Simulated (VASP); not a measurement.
**Gd: single point with PBE**

Gd:

```xyz
1
Lattice="3.2273 0.0000 0.0000 0.0000 3.2273 0.0000 0.0000 0.0000 3.2273" Properties=species:S:1:pos:R:3 pbc="T T T"
Gd    0.0000    0.0000    0.0000
```

This isn't the form of Gd at room conditions, which is hcp.

```yaml
Program: VASP 6.6.1
Task: single point
Functional: PBE
Potentials_or_basis: VASP PAW PBE potentials, release 64 (Gd)
Cutoff: 600 eV
k_mesh: 10 × 10 × 10
Occupations: fermi-dirac, width 0.05 eV
Spin: collinear spin, ferromagnetic start
Starting_moments: "[7.0] μB"
Dipole_correction: no
Further_INCAR_settings: ALGO = Normal; EDIFF = 1e-06; NBANDS = 19
```

The pressure is 0.7 GPa, the net moment is 7.88 μB per cell and the site moments are Gd +7.16 μB. The valence electrons inside the program's atomic spheres are Gd 15.28.

Levels at points of the mesh, in eV from the Fermi level:
Spin up:
```
           k point  band 11  band 12  band 13  band 14  band 15  band 16
(0.00, 0.00, 0.00)    -4.89    -4.80    -1.41    -1.41     5.65     5.65
(0.50, 0.00, 0.00)    -4.86    -2.24    -0.65     0.40     2.61     2.61
(0.50, 0.50, 0.00)    -4.85    -2.40    -0.45     3.24     3.24     4.14
(0.50, 0.50, 0.50)    -4.90    -1.13    -1.13    -1.13     5.82     7.73
```
Spin down:
| k point | band 3 | band 4 | band 5 | band 6 | band 7 | band 8 |
| --- | --- | --- | --- | --- | --- | --- |
| (0.00, 0.00, 0.00) | -19.89 | -19.89 | -3.85 | 0.27 | 0.27 | 0.43 |
| (0.50, 0.00, 0.00) | -19.78 | -19.78 | -0.87 | 0.08 | 0.26 | 0.47 |
| (0.50, 0.50, 0.00) | -20.84 | -19.67 | -1.65 | 0.27 | 0.27 | 0.44 |
| (0.50, 0.50, 0.50) | -20.69 | -20.69 | -0.14 | -0.14 | -0.14 | 0.18 |

Run time: 4.5 min on 1 thread of Oxide Virtual Turin-like Processor, on a shared host, peak memory 0.19 GiB.

Caveat: spin-orbit coupling is left out, which moves the levels of the heavy elements; semilocal functionals describe open f shells poorly, which spoils levels, moments and volumes. The state reached can hang on the start; a lower one may exist.
